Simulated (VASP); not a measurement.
# TiSi16 (a cell with a defect) in VASP: a series of runs, part 2 of 2

VASP 6.6.1.

## (4) Single point, PBE

Contents of INCAR:

```
PREC = Accurate
ENCUT = 400
EDIFF = 1E-6
ISMEAR = -1
SIGMA = 0.05
LREAL = F
LASPH = T
NELM = 120
ALGO = Normal
ISIF = 2
LWAVE = F
LCHARG = F
GGA = PE
NBANDS = 52
GGA_COMPAT = F
```

Contents of KPOINTS:

```
Automatic mesh
0
Gamma
  2 2 2
```

Contents of POSCAR:

```
TiSi16
1.0
    0.0000000000      5.4300000000      5.4300000000
    5.4300000000      0.0000000000      5.4300000000
    5.4300000000      5.4300000000      0.0000000000
Si Ti
16 1
Direct
   -0.0359760589      0.0247974217      0.0398066298
    0.1551104972      0.1590147330      0.0429005525
    0.0457458564     -0.0456169429      0.4644567219
    0.0784069982      0.1117771639      0.6774677716
    0.0020534070      0.5220349908     -0.0089226519
    0.1248066298      0.6452117864      0.1369981584
   -0.0168139963      0.4786187845      0.5179926335
    0.1604511971      0.5909668508      0.6034530387
    0.5481215470      0.0096869245     -0.0309576427
    0.6153222836      0.1191344383      0.1633333333
    0.4554972376      0.0131215470      0.5486464088
    0.6726795580      0.1067127072      0.5856077348
    0.5088950276      0.5051565378     -0.0028360958
    0.6161233886      0.6394014733      0.1326058932
    0.5133425414      0.4758103131      0.4936740331
    0.6005156538      0.6207734807      0.6202209945
    0.2257182320      0.2606353591      0.2610036832
```

Potentials or basis: VASP PAW PBE potentials, release 64 (Si, Ti_sv).

Command:

```bash
$ cat potpaw_PBE.64/Si/POTCAR potpaw_PBE.64/Ti_sv/POTCAR > POTCAR
$ mpirun -np 1 vasp_std > vasp.out
```

OUTCAR:

```text
PREC = Accurate
   ENCUT = 400
   EDIFF = 1E-6
   ISMEAR = -1
   LREAL = F
   LASPH = T
   NELM = 120
   ISIF = 2
   GGA = PE

 ion  position               nearest neighbor table
   1  0.964  0.025  0.040-   2 2.19  10 2.19   4 2.29   6 2.39
   2  0.155  0.159  0.043-   1 2.19   5 2.32   9 2.49  17 2.52   3 2.68
   3  0.046  0.954  0.464-   8 2.28  12 2.35   4 2.62   2 2.68  17 2.70
   4  0.078  0.112  0.677-   1 2.29   7 2.31  11 2.37  17 2.61   3 2.62
   5  0.002  0.522  0.991-   2 2.32  14 2.42   6 2.46   8 2.46  17 2.69
   6  0.125  0.645  0.137-   1 2.39  13 2.41   7 2.42  17 2.42   5 2.46
   7  0.983  0.479  0.518-   4 2.31   8 2.38  16 2.41   6 2.42  17 2.58
   8  0.160  0.591  0.603-  15 2.21   3 2.28   7 2.38   5 2.46
   9  0.548  0.010  0.969-  14 2.35  10 2.38  12 2.42   2 2.49  17 2.98
  10  0.615  0.119  0.163-   1 2.19   9 2.38  11 2.43  13 2.43  17 2.45
  11  0.455  0.013  0.549-  12 2.29   4 2.37  10 2.43  16 2.49  17 2.82
  12  0.673  0.107  0.586-  11 2.29  15 2.33   3 2.35   9 2.42
  13  0.509  0.505  0.997-  14 2.37  16 2.38   6 2.41  10 2.43  17 2.87
  14  0.616  0.639  0.133-  15 2.28   9 2.35  13 2.37   5 2.42
  15  0.513  0.476  0.494-   8 2.21  16 2.26  14 2.28  12 2.33
[... 209 lines left out ...]
      2     -26.2904      2.00000
      3     -26.2841      2.00000
      4     -26.2709      2.00000
      5      -5.7069      2.00000
      6      -3.7160      2.00000
[... 413 lines left out ...]
     49       9.6760      0.00000
     50      10.1479      0.00000
 [bands above 50 left out]

------------------------ aborting loop because EDIFF is reached ----------------------------------------

  FORCE on cell =-STRESS in cart. coord.  units (eV):
  Direction    XX          YY          ZZ          XY          YZ          ZX
  --------------------------------------------------------------------------------------
  -------------------------------------------------------------------------------------
  Total        3.3172872      6.3876896      7.4005181     -1.2726300      2.1993844      1.7277998
  in kB       16.5983214     31.9613341     37.0291056     -6.3677098     11.0048019      8.6451897
  external PRESSURE =      28.5295871 kB  Pullay stress =       0.0000000 kB

 VOLUME and BASIS-vectors are now :
 -----------------------------------------------------------------------------
  energy-cutoff  :      400.00
  volume of cell :      320.21
      direct lattice vectors                 reciprocal lattice vectors
     0.000000000  5.430000000  5.430000000    -0.092081031  0.092081031  0.092081031
     5.430000000  0.000000000  5.430000000     0.092081031 -0.092081031  0.092081031
     5.430000000  5.430000000  0.000000000     0.092081031  0.092081031 -0.092081031

 POSITION                                       TOTAL-FORCE (eV/Angst)
 -----------------------------------------------------------------------------------
      0.35080      5.45080      5.36930        -1.475284      0.705449     -0.786792
      1.09640      1.07520      1.70570         0.398384      1.543816      0.915277
      7.70430      2.77040      5.43070         0.911964     -0.494823      1.329952
      4.28560      4.10440      1.03270        -1.388642     -0.402835      0.123767
      8.21620      5.39270      2.84580         0.170428     -0.696936      0.271006
      4.24740      1.42160      4.18120         0.027242     -0.734688      0.248589
[... 9 lines left out ...]
      6.73860      6.62860      6.63160         1.338504      0.866978      1.165802
      2.83250      2.64290      2.64090        -0.900697      0.720780     -0.423255
 -----------------------------------------------------------------------------------
    total drift:                               -0.000036      0.000091      0.000043

  FREE ENERGIE OF THE ION-ELECTRON SYSTEM (eV)
  ---------------------------------------------------
  free  energy   TOTEN  =       -90.7571260316 eV

  energy  without entropy=      -90.6822836153  energy(sigma->0) =      -90.71970482
```

It took 2.2 min on 1 thread of Intel Xeon 8481C, shared host; peak memory 0.37 GiB.

Results:

```yaml
Free_energy: -90.7571 eV
Pressure: 2.9 GPa
Largest_force: 2.346 eV/Å
Band_gap_on_the_k_mesh: zero (bands 38 and 39 overlap by 0.32 eV)
```

Forces in eV/Å, atoms in the order of the input:
```
Si  -1.475  0.705 -0.787
Si   0.398  1.544  0.915
Si   0.912 -0.495  1.330
Si  -1.389 -0.403  0.124
Si   0.170 -0.697  0.271
Si   0.027 -0.735  0.249
Si   1.026 -0.334  0.367
Si   1.266 -0.408 -1.932
Si   0.274 -0.542 -0.582
Si   0.688 -0.834 -0.484
Si  -1.125  0.121 -0.908
Si   0.552  0.449 -0.216
Si   0.117 -0.277 -0.219
Si  -1.023 -0.292  0.787
Si  -0.856  0.611  0.341
Si   1.339  0.867  1.166
Ti  -0.901  0.721 -0.423
```

Caveat: the k points lie up to 0.50 Å⁻¹ apart.

## (5) The runs side by side

```csv
cell,gap on the mesh (eV),pressure (GPa),largest force (eV/Å)
"as given, atomic positions A",none,3.1,2.34
"as given, atomic positions B",none,3.8,2.43
"as given, atomic positions C",none,2.9,2.35
```

Alike in all rows: task single point; level PBE; potentials or basis VASP PAW PBE potentials, release 64 (Si, Ti_sv); no spin polarisation; k mesh 2 × 2 × 2; cutoff (eV) 400; smearing fermi-dirac 0.05 eV.

Caveats: all runs use coarse meshes.

Absolute energies hang on the potentials; compare differences alone.
